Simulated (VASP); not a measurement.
# FeCo (Wairauite) (Pm-3m) in VASP: notebook

The runs below take FeCo (Wairauite) through single point, with LDA.

Program: VASP 6.6.1. These are calculated values, not measurements. Logs are shortened: lines on timing, memory, paths and dates and some standing lists are left out, and cuts for length are marked.

### Step 1. The cell of the first run

The structure is cubic, space group Pm-3m (No. 221). Conventional cell: a = 2.857 Å, b = 2.857 Å, c = 2.857 Å, α = 90.00°, β = 90.00°, γ = 90.00°. Fe (site symmetry m-3m) has 8 Co at 2.47 Å and 6 Fe at 2.86 Å within 3.3 Å. Co (site symmetry m-3m) has 8 Fe at 2.47 Å and 6 Co at 2.86 Å within 3.3 Å.

### Step 2. Single point, LDA

Input file INCAR:

```
PREC     = Accurate       # precision mode
ENCUT    = 600            # plane-wave cutoff, eV
EDIFF    = 1E-6           # SCF threshold, eV
ISMEAR   = 1              # smearing method
SIGMA    = 0.1            # smearing width, eV
LREAL    = False          # projectors in reciprocal space
LASPH    = True           # aspherical terms in the spheres
NELM     = 120            # most SCF steps
ALGO     = Normal         # electronic algorithm
ISIF     = 2              # what is computed and relaxed
LWAVE    = False          # write WAVECAR
LCHARG   = True           # write CHGCAR
LELF     = True           # ELF
LVHAR    = True         
NBANDS   = 16             # bands
GGA_COMPAT= False
```

Input file KPOINTS:

```
Automatic mesh
0
Gamma
  6 6 6
```

Input file POSCAR:

```
FeCo
1.0
    2.8570000000      0.0000000000      0.0000000000
    0.0000000000      2.8570000000      0.0000000000
    0.0000000000      0.0000000000      2.8570000000
Fe Co
1 1
Direct
    0.5000000000      0.5000000000      0.5000000000
    0.0000000000      0.0000000000      0.0000000000
```

Potentials or basis: VASP PAW LDA potentials, release 64 (Fe, Co).

Run with:

```bash
$ cat potpaw_LDA.64/Fe/POTCAR potpaw_LDA.64/Co/POTCAR > POTCAR
$ mpirun -np 1 vasp_std > vasp.out
```

OUTCAR:

```text
PREC = Accurate
   ENCUT = 600
   EDIFF = 1E-6
   ISMEAR = 1
   LREAL = False
   LASPH = True
   NELM = 120
   ISIF = 2

 ion  position               nearest neighbor table
   1  0.500  0.500  0.500-   2 2.47   2 2.47   2 2.47   2 2.47   2 2.47   2 2.47   2 2.47   2 2.47

   2  0.000  0.000  0.000-   1 2.47   1 2.47   1 2.47   1 2.47   1 2.47   1 2.47   1 2.47   1 2.47

  LATTYP: Found a simple cubic cell.
 ALAT       =     2.8570000000

  Lattice vectors:

 A1 = (   2.8570000000,   0.0000000000,   0.0000000000)
 A2 = (   0.0000000000,   2.8570000000,   0.0000000000)
 A3 = (   0.0000000000,   0.0000000000,   2.8570000000)

Analysis of symmetry for initial positions (statically):
=====================================================================
 Subroutine PRICEL returns:
 Original cell was already a primitive cell.

 Routine SETGRP: Setting up the symmetry group for a
 simple cubic supercell.

 Subroutine GETGRP returns: Found 48 space group operations
 (whereof 48 operations were pure point group operations)
 out of a pool of 48 trial point group operations.

The static configuration has the point symmetry O_h .

Analysis of symmetry for dynamics (positions and initial velocities):
=====================================================================
 Subroutine PRICEL returns:
 Original cell was already a primitive cell.

 Routine SETGRP: Setting up the symmetry group for a
 simple cubic supercell.

 Subroutine GETGRP returns: Found 48 space group operations
 (whereof 48 operations were pure point group operations)
 out of a pool of 48 trial point group operations.

The dynamic configuration has the point symmetry O_h .

 Subroutine INISYM returns: Found 48 space group operations
 (whereof 48 operations are pure point group operations),
 and found     1 'primitive' translations

----------------------------------------------------------------------------------------

                                     Primitive cell

  volume of cell :      23.3201

  direct lattice vectors                    reciprocal lattice vectors
     2.857000000  0.000000000  0.000000000     0.350017501  0.000000000  0.000000000
     0.000000000  2.857000000  0.000000000     0.000000000  0.350017501  0.000000000
     0.000000000  0.000000000  2.857000000     0.000000000  0.000000000  0.350017501

  length of vectors
     2.857000000  2.857000000  2.857000000     0.350017501  0.350017501  0.350017501

  position of ions in fractional coordinates (direct lattice)
     0.500000000  0.500000000  0.500000000
     0.000000000  0.000000000  0.000000000

  ion indices of the primitive-cell ions
   primitive index   ion index
                 1           1
                 2           2

----------------------------------------------------------------------------------------

 KPOINTS: Automatic mesh

Automatic generation of k-mesh.
 Grid dimensions read from file:
 generate k-points for:    6    6    6

 Generating k-lattice:

  Cartesian coordinates                     Fractional coordinates (reciprocal lattice)
     0.058336250  0.000000000  0.000000000     0.166666667  0.000000000  0.000000000
     0.000000000  0.058336250  0.000000000     0.000000000  0.166666667  0.000000000
     0.000000000  0.000000000  0.058336250     0.000000000  0.000000000  0.166666667

  Length of vectors
     0.058336250  0.058336250  0.058336250

  Shift w.r.t. Gamma in fractional coordinates (k-lattice)
     0.000000000  0.000000000  0.000000000

 Subroutine IBZKPT returns following result:
 ===========================================

 Found     20 irreducible k-points:

 Following reciprocal coordinates:
            Coordinates               Weight
  0.000000  0.000000  0.000000      1.000000
  0.166667  0.000000  0.000000      6.000000
  0.333333  0.000000  0.000000      6.000000
  0.500000  0.000000  0.000000      3.000000
  0.166667  0.166667  0.000000     12.000000
  0.333333  0.166667  0.000000     24.000000
[... 12 lines left out ...]
  0.500000  0.500000  0.333333      6.000000
  0.500000  0.500000  0.500000      1.000000
   k-points           NKPTS =     20   k-points in BZ     NKDIM =     20   number of bands    NBANDS=     16
   number of dos      NEDOS =    301   number of ions     NIONS =      2
   total plane-waves  NPLWV =  13824
   dimension x,y,z NGX =    24 NGY =   24 NGZ =   24
   dimension x,y,z NGXF=    48 NGYF=   48 NGZF=   48
   ions per type =               1   1
   NGX,Y,Z   is equivalent  to a cutoff of  13.97, 13.97, 13.97 a.u.
   NGXF,Y,Z  is equivalent  to a cutoff of  27.93, 27.93, 27.93 a.u.
 SYSTEM =  unknown system
   PREC   = accura    normal or accurate (medium, high low for compatibility)
   ISTART =      0    job   : 0-new  1-cont  2-samecut
   ICHARG =      2    charge: 1-file 2-atom 10-const
   ISPIN  =      1    spin polarized calculation?
   LNONCOLLINEAR =      F non collinear calculations
   LSORBIT =      F    spin-orbit coupling
   LASPH  =      T    aspherical Exc in radial PAW
   ENCUT  =  600.0 eV  44.10 Ry    6.64 a.u.   5.71  5.71  5.71*2*pi/ulx,y,z
   NELM   =    120;   NELMIN=  2; NELMDL= -5     # of ELM steps
   EDIFF  = 0.1E-05   stopping-criterion for ELM
   LREAL  =      F    real-space projection
   EDIFFG = 0.1E-04   stopping-criterion for IOM
   NSW    =      0    number of steps for IOM
   IBRION =     -1    ionic relax: 0-MD 1-quasi-New 2-CG
   NFREE  =      0    steps in history (QN), initial steepest desc. (CG)
   ISIF   =      2    stress and relaxation
   ISYM   =      2    0-nonsym 1-usesym 2-fastsym
   POTIM  = 0.5000    time-step for ionic-motion
   TEBEG  =    0.0;   TEEND  =   0.0 temperature during run
   PSTRESS=    0.0 pullay stress
   NELECT =      17.0000    total number of electrons
   NUPDOWN=      -1.0000    fix difference up-down
   EMIN   =  10.00;   EMAX   =-10.00  energy-range for DOS
   EFERMI =   0.00;   METHOD = LEGACY
   ISMEAR =     1;   SIGMA  =   0.10  broadening in eV -4-tet -1-fermi 0-gaus
   EFERMI_NEDOS =   21; number of points for ismear=-14 and -15
   IALGO  =     38    algorithm
   IMIX   =      4    mixing-type and parameters
     AMIX     =   0.40;   BMIX     =  1.00
     AMIX_MAG =   1.60;   BMIX_MAG =  1.00
  volume/ion in A,a.u.               =      11.66        78.69
  Fermi-wavevector in a.u.,A,eV,Ry     =   1.473378  2.784281 29.536115  2.170843
  Thomas-Fermi vector in A             =   2.588279
   LORBIT       =      0    0 simple, 1 ext, 2 COOP (PROOUT), +10 PAW based schemes
   GGA     = CA    functional components
   LHFCALC =     F    Hartree Fock is set to
   AEXX    =    0.0000 exact exchange contribution
   IVDW    =     0    specifies the selected vdW correction
   LEPSILON=     F    determine dielectric tensor
   LRPA    =     F    only Hartree local field effects (RPA)
 non-spin polarized calculation
 Methfessel and Paxton  Order N= 1 SIGMA  =   0.10
  energy-cutoff  :      600.00
  volume of cell :       23.32
 maximum number of plane-waves:       804
 NGX is ok and might be reduce to    24
   NGX = 11   NGY = 11   NGZ = 11

 number of electron      16.9999995 magnetization

 Free energy of the ion-electron system (eV)
  ---------------------------------------------------
  ext. energy  EPLUGINS =         0.00000000
  ---------------------------------------------------
  free energy    TOTEN  =       -16.25035325 eV

  energy without entropy =      -16.24950013  energy(sigma->0) =      -16.25006887

 E-fermi :   7.1001     XC(G=0): -13.3151

 val. band max:        7.0936209975   @ k =   0.3333   0.3333   0.0000
 cond. band min:       7.1578316694   @ k =   0.5000   0.3333   0.3333
 fundamental gap:      0.0642106719
 Fermi energy:         7.1000883043

 k-point     1 :       0.0000    0.0000    0.0000
  band No.  band energies     occupation
      1      -1.1477      2.00000
      2       3.2692      2.00000
      3       3.2692      2.00000
      4       5.5103      2.00000
      5       5.5103      2.00000
      6       5.5103      2.00000
[... 8 lines left out ...]
     15      22.7886      0.00000
     16      22.7886      0.00000

 k-point     2 :       0.1667    0.0000    0.0000
  band No.  band energies     occupation
      1      -0.5947      2.00000
      2       3.4590      2.00000
      3       3.5089      2.00000
      4       5.5070      2.00000
      5       5.5070      2.00000
      6       5.6552      2.00000
[... 8 lines left out ...]
     15      22.9539      0.00000
     16      24.3276      0.00000

 k-point     3 :       0.3333    0.0000    0.0000
  band No.  band energies     occupation
      1       0.9310      2.00000
      2       3.6662      2.00000
      3       4.1731      2.00000
      4       5.5760      2.00000
      5       5.5760      2.00000
      6       6.0424      2.00000
[... 8 lines left out ...]
     15      23.5078      0.00000
     16      25.2212      0.00000

 k-point     4 :       0.5000    0.0000    0.0000
  band No.  band energies     occupation
      1       2.7922      2.00000
      2       2.8442      2.00000
      3       5.0393      2.00000
      4       5.1651      2.00000
      5       5.7773      2.00000
      6       5.7773      2.00000
[... 8 lines left out ...]
     15      23.9275      0.00000
     16      23.9275      0.00000
[... 248 lines left out ...]
 k-point    18 :       0.5000    0.3333    0.3333
  band No.  band energies     occupation
      1       3.9726      2.00000
      2       4.0040      2.00000
      3       4.4786      2.00000
      4       4.5125      2.00000
      5       4.8548      2.00000
      6       4.9456      2.00000
[... 8 lines left out ...]
     15      17.3873      0.00000
     16      17.8749      0.00000

 k-point    19 :       0.5000    0.5000    0.3333
  band No.  band energies     occupation
      1       4.0610      2.00000
      2       4.0773      2.00000
      3       4.3587      2.00000
      4       4.3587      2.00000
      5       5.0973      2.00000
      6       5.0973      2.00000
[... 8 lines left out ...]
     15      19.0965      0.00000
     16      19.0965      0.00000

 k-point    20 :       0.5000    0.5000    0.5000
  band No.  band energies     occupation
      1       4.4929      2.00000
      2       4.4929      2.00000
      3       4.4929      2.00000
      4       4.5429      2.00000
      5       4.5429      2.00000
      6       4.5429      2.00000
[... 8 lines left out ...]
     15      15.7540      0.00000
     16      15.7540      0.00000

------------------------ aborting loop because EDIFF is reached ----------------------------------------

  FORCE on cell =-STRESS in cart. coord.  units (eV):
  Direction    XX          YY          ZZ          XY          YZ          ZX
  --------------------------------------------------------------------------------------
  -------------------------------------------------------------------------------------
  Total       -5.2642333     -5.2642333     -5.2642333      0.0000000      0.0000000     -0.0000000
  in kB     -361.6720823   -361.6720823   -361.6720823      0.0000000      0.0000000     -0.0000000
  external PRESSURE =    -361.6720823 kB  Pullay stress =       0.0000000 kB

 VOLUME and BASIS-vectors are now :
 -----------------------------------------------------------------------------
  energy-cutoff  :      600.00
  volume of cell :       23.32
      direct lattice vectors                 reciprocal lattice vectors
     2.857000000  0.000000000  0.000000000     0.350017501  0.000000000  0.000000000
     0.000000000  2.857000000  0.000000000     0.000000000  0.350017501  0.000000000
     0.000000000  0.000000000  2.857000000     0.000000000  0.000000000  0.350017501

 POSITION                                       TOTAL-FORCE (eV/Angst)
 -----------------------------------------------------------------------------------
      1.42850      1.42850      1.42850         0.000000      0.000000      0.000000
      0.00000      0.00000      0.00000         0.000000      0.000000      0.000000
 -----------------------------------------------------------------------------------
    total drift:                                0.000000      0.000000     -0.000000

  FREE ENERGIE OF THE ION-ELECTRON SYSTEM (eV)
  ---------------------------------------------------
  free  energy   TOTEN  =       -16.2503532454 eV

  energy  without entropy=      -16.2495001336  energy(sigma->0) =      -16.25006887
```

Wall time 9.3 s (1 thread of AMD EPYC 7R13 (Zen 3), shared host); peak memory 0.1 GiB.

What came out:

```yaml
Free_energy: -16.2504 eV
Pressure: -36.2 GPa
```

Levels at points of the mesh, in eV from the Fermi level:
```csv
k point,band 5,band 6,band 7,band 8,band 9,band 10,band 11,band 12
"(0.00, 0.00, 0.00)",-1.59,-1.59,-0.13,-0.13,0.74,0.74,0.74,9.68
"(0.50, 0.00, 0.00)",-1.32,-1.32,-1.04,-1.04,-0.65,-0.24,0.65,1.10
"(0.50, 0.50, 0.00)",-0.24,-0.13,-0.11,0.26,0.54,0.54,0.98,0.98
"(0.50, 0.50, 0.50)",-2.56,-2.56,-0.10,-0.10,0.30,0.30,8.51,8.51
```

Caveat: the k points lie up to 0.37 Å⁻¹ apart; the run has no spin polarisation. Spin polarisation is off, so any magnetic state and its effect on volume and gap are missing.

(Part 1 of 2 ends here.)
